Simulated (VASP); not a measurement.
A run of VASP 6.6.1:

Contents of INCAR:

```
SYSTEM = RuBrCl
PREC     = Accurate       ! precision mode
ENCUT    = 600            ! plane-wave cutoff, eV
EDIFF    = 1E-7           ! SCF threshold, eV
ISMEAR   = -1             ! smearing method
SIGMA    = 0.02           ! smearing width, eV
LREAL    = .False.        ! projectors in reciprocal space
LASPH    = .True.         ! aspherical terms in the spheres
NELM     = 60             ! most SCF steps
ALGO     = Normal         ! electronic algorithm
ISIF     = 3              ! what is computed and relaxed
LWAVE    = .False.        ! write WAVECAR
LCHARG   = .False.        ! write CHGCAR
LDIPOL   = .True.       
IDIPOL   = 3            
DIPOL    = 0.5 0.5 0.300
GGA      = PS             ! functional
IBRION   = 2              ! ionic algorithm
NSW      = 80             ! ionic steps
EDIFFG   = -0.005         ! ionic threshold
```

File KPOINTS:

```
regular mesh
0
Gamma
  12 12 1
  0 0 0
```

File POSCAR:

```
RuBrCl
1.0
    3.6954924252      0.0000000000      0.0000000000
   -1.8477462126      3.2003903197      0.0000000000
    0.0000000000      0.0000000000     29.9556252544
Ru Cl Br
1 1 1
Direct
    0.0000000000      0.0000000000      0.3011555061
    0.3333333333      0.6666666667      0.3423622980
    0.6666666667      0.3333333333      0.2578154103
```

Potentials or basis: VASP PAW PBE potentials, release 64 (Ru_pv, Cl, Br).

The run is started by

```sh
$ cat potpaw_PBE.64/Ru_pv/POTCAR potpaw_PBE.64/Cl/POTCAR potpaw_PBE.64/Br/POTCAR > POTCAR
$ mpirun -np 1 vasp_std > vasp.out
```

Hardware: 1 thread of Oxide Virtual Turin-like Processor, on a shared host.

How long does it take, and how much memory?

Wall time 24 min on 1 thread of Oxide Virtual Turin-like Processor (shared host), peak memory 0.64 GiB. Counts: scf iterations 109, k points 19, ion steps 8.
